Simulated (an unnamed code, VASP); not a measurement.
## MgSi in VASP and in the unnamed code

```
Mg Si
1.0
     0.00000    2.74821    2.74821
     2.74821    0.00000    2.74821
     2.74821    2.74821    0.00000
Mg Si
1 1
Direct
  0.00000 0.00000 0.00000
  0.50000 0.50000 0.50000
```

Alike in both runs: functional PBE; k mesh 6 × 6 × 6; occupations gaussian, width 0.1 eV; no spin polarisation.

The unnamed code relaxed the structure, and its values are those at the end. VASP's run is a single point on that final structure, the one shown.

|  | VASP | unnamed code |
| --- | --- | --- |
| version | VASP 6.6.1 | unnamed code |
| potentials or method | VASP PAW PBE potentials, release 64 (Mg, Si), cutoff 520 eV | scalar-relativistic, plane waves, PAW |
| valence electrons in the cell | 6 | 14 |

```tsv
	VASP	unnamed code	unnamed code less VASP
gap on the k mesh at the Fermi level (eV)	none	none	-
pressure (GPa)	0.2	0.3	+0.11
```

A gap of «none» marks a metal or a gap that the smearing closes. VASP's potentials hold 6 valence electrons a cell and the unnamed code's 14, so a difference there can come from the potentials and not from the codes.

Time and hardware:

- unnamed code: 2.1 s of wall time on 1 thread of an Arm Neoverse V1, started by `dft run input.yaml --threads 1 --pin off --max-ram 2560MiB --backend cpu --events-out ev --progress --plain --runs-dir out`.

Each run was timed once on a host shared with other jobs, which can slow it. The unnamed code's time covers its whole relaxation, of 3 steps. The unnamed code was a development build. These times show the scale of the cost.
